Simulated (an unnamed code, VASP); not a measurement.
One calculation of SnPbO2, two programs

```
Sn Pb O
1.0
     0.00055   -5.21556    0.01514
    -5.66822   -0.00076    0.01564
     0.78818    0.02704   -5.99280
Sn Pb O
2 2 4
Direct
  0.68939 0.00176 0.78705
  0.19293 0.99828 0.21291
  0.70251 0.55369 0.22503
  0.19887 0.44630 0.77501
  0.79220 0.36180 0.87387
  0.81566 0.90637 0.09799
  0.31411 0.09357 0.90206
  0.29434 0.63822 0.12608
```

Change from the starting cell: cell x1, atoms moved at random (sigma 0.15 Å) and cell strained at random (1.5 %), then relaxed without symmetry.

Alike in both runs: functional PBE; k mesh 4 × 4 × 2; occupations gaussian, width 0.1 eV; no spin polarisation.

The unnamed code relaxed the structure, and its values are those at the end. VASP's run is a single point on that final structure, the one shown.

|  | VASP | unnamed code |
| --- | --- | --- |
| version | VASP 6.6.1 | unnamed code |
| potentials or method | VASP PAW PBE potentials, release 64 (Sn_d, Pb_d, O), cutoff 520 eV | scalar-relativistic, plane waves, PAW |
| valence electrons in the cell | 80 | 80 |

The unnamed code gave:

```
gap on the k mesh at the Fermi level (eV) : 1.81
least direct gap on the mesh (eV)         : 2.34
pressure (GPa)                            : 0.0
rms of the force components (eV/Å)        : 0.007
```

**Question.** What did VASP give for the same quantities?

**Answer.** gap on the k mesh at the Fermi level (eV): 1.80; least direct gap on the mesh (eV): 2.34; pressure (GPa): 0.2; rms of the force components (eV/Å): 0.022.

The k mesh is coarse, so the values compare programs but aren't converged. Neither program's run includes spin-orbit coupling.

Run times:

|  | unnamed code | VASP |
| --- | --- | --- |
| wall time | 176 s | not given |
| run on | 1 thread | 1 core |
| processor | AMD EPYC 7R43 (Zen 3) | AMD EPYC 9R45 (Zen 5) |
| launch command | `dft run input.yaml --threads 1 --pin off --max-ram 2560MiB --backend cpu --events-out ev --progress --plain --runs-dir out` | `mpirun -np 1 vasp_std > vasp.out` |

Each time is that of a single run on a shared host, so it is rough. The unnamed code's time covers its whole relaxation, of 13 steps. The unnamed code was a development build. These times show the scale of the cost.
